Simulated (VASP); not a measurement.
A run of VASP 6.6.1:

Contents of INCAR:

```
SYSTEM = TiH5
PREC     = Accurate       ! precision mode
ENCUT    = 500            ! plane-wave cutoff, eV
EDIFF    = 1E-6           ! SCF threshold, eV
ISMEAR   = 0              ! smearing method
SIGMA    = 0.1            ! smearing width, eV
LREAL    = .False.        ! projectors in reciprocal space
LASPH    = .True.         ! aspherical terms in the spheres
NELM     = 200            ! most SCF steps
ALGO     = Normal         ! electronic algorithm
ISIF     = 2              ! what is computed and relaxed
LWAVE    = .False.        ! write WAVECAR
LCHARG   = .False.        ! write CHGCAR
ISPIN    = 2              ! spin polarisation
MAGMOM   = 1 0 0 0 0 0    ! initial moments
LORBIT   = 11             ! projections on sites
LMAXMIX  = 4              ! l up to which the mixer works
GGA      = PE             ! functional
NBANDS   = 22             ! bands
GGA_COMPAT= .False.
```

KPOINTS

```
Automatic mesh
0
Gamma
  6 6 6
  0 0 0
```

File POSCAR:

```
TiH5
1.0
    0.0000000000      2.4297988358      2.4297988358
    2.4297988358      0.0000000000      2.4297988358
    2.4297988358      2.4297988358      0.0000000000
Ti H
1 5
Direct
    0.0000000000      0.0000000000      0.0000000000
    0.2500000000      0.2500000000      0.2500000000
    0.6267407700      0.6267407700      0.6267407700
    0.1197776900      0.6267407700      0.6267407700
    0.6267407700      0.1197776900      0.6267407700
    0.6267407700      0.6267407700      0.1197776900
```

Potentials or basis: VASP PAW PBE potentials, release 64 (Ti_sv, H).

Run with:

```bash
$ cat potpaw_PBE.64/Ti_sv/POTCAR potpaw_PBE.64/H/POTCAR > POTCAR
$ mpirun -np 1 vasp_std > vasp.out
```

Hardware: 1 thread of Intel(R) Xeon(R) Platinum 8375C CPU @ 2.90GHz (Ice Lake) (shared host).

Problem. Estimate the wall time of this run.

Solution. It took 21 s on 1 thread of Intel(R) Xeon(R) Platinum 8375C CPU @ 2.90GHz (Ice Lake) (shared host), peak memory 0.17 GiB. Counts: scf iterations 15, k points 16.
